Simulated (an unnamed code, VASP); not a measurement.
Two plane-wave programs on Al3Si2F

The input INCAR:

```
ALGO = Normal
EDIFF = 1E-6
EDIFFG = -0.08
ENCUT = 600
GGA = PE
IBRION = 2
ISIF = 3
ISMEAR = 0
LASPH = True
LCHARG = False
LREAL = False
LWAVE = False
NELM = 60
NSW = 36
PREC = Accurate
SIGMA = 0.15
```

File KPOINTS:

```
k-points
0
Gamma
  4 4 4
```

Contents of POSCAR:

```
Al3Si2F
1.0
    1.8792812400      1.0850035300      7.0023196200
   -1.8792812400      1.0850035300      7.0023196200
    0.0000000000     -2.1700070600      7.0023196200
Al Si F
3 2 1
Direct
    0.0000000000      0.0000000000      0.0000000000
    0.3664707200      0.3664707200      0.3664707200
    0.6335292800      0.6335292800      0.6335292800
    0.7459748400      0.7459748400      0.7459748400
    0.2540251600      0.2540251600      0.2540251600
    0.5000000000      0.5000000000      0.5000000000
```

Input for the unnamed code:

```yaml
crystal:
  lattice:
    - [1.87928124, 1.08500353, 7.00231962]
    - [-1.87928124, 1.08500353, 7.00231962]
    - [0.0, -2.17000706, 7.00231962]
  atoms:
    - { symbol: Al, position: [0.0, 0.0, 0.0] }
    - { symbol: Al, position: [0.36647072, 0.36647072, 0.36647072] }
    - { symbol: Al, position: [0.63352928, 0.63352928, 0.63352928] }
    - { symbol: Si, position: [0.74597484, 0.74597484, 0.74597484] }
    - { symbol: Si, position: [0.25402516, 0.25402516, 0.25402516] }
    - { symbol: F, position: [0.5, 0.5, 0.5] }
basis:
  ecutwfc: 420
kpoints:
  mp_grid: { grid: [4, 4, 4] }
hamiltonian:
  xc: pbe
scf:
  occupations: { method: gaussian, width: 0.15 }
  lower_state_search: "off"
output:
  forces: true
  stress: true
  eigenvalues: true
relax:
  adjacent_minimum: "off"
  f_tol: 0.08
  max_steps: 16
  cell: { stress_tol: 0.8 }
```

Change from the starting cell: species swapped into the NaCu3Te2 type (R-3m, No. 166).

Alike in both runs: task relaxation of cell and atoms; functional PBE; k mesh 4 × 4 × 4; occupations gaussian, width 0.15 eV; no spin polarisation.

|  | VASP | unnamed code |
| --- | --- | --- |
| version | VASP 6.6.1 | unnamed code |
| potentials or method | VASP PAW PBE potentials, release 64 (Al, Si, F), cutoff 600 eV | scalar-relativistic, plane waves, PAW |
| valence electrons in the cell | 24 | 24 |

|  | VASP | unnamed code | unnamed code less VASP |
| --- | --- | --- | --- |
| gap on the k mesh at the Fermi level, each at its own relaxed structure (eV) | none | none | - |
| relaxed volume (Å³/atom) | 18.88 | 18.85 | -0.030 |
| relaxed cell length with the largest relative difference (Å) | 7.944 | 7.912 | -0.0317 |

A gap of «none» marks a metal or a gap that the smearing closes.

The k mesh is coarse, so the values compare programs but aren't converged. Noted on VASP's run: the volume moved by over 15 %.

Cost of the runs:

|  | unnamed code | VASP |
| --- | --- | --- |
| wall time | 8.5 s | not given |
| run on | 1 thread | 1 core |
| processor | AMD EPYC 9R45 (Zen 5) | Intel Xeon Platinum 8259CL (Skylake/Cascade Lake) |
| launch command | `dft run input.yaml --threads 1 --pin off --max-ram 2560MiB --backend cpu --events-out ev --progress --plain --runs-dir out` | `mpirun -np 1 vasp_std > vasp.out` |

Each time is that of a single run on a host shared with other jobs, which can slow it. The unnamed code's time covers its whole relaxation, of 13 steps. The unnamed code was a development build.
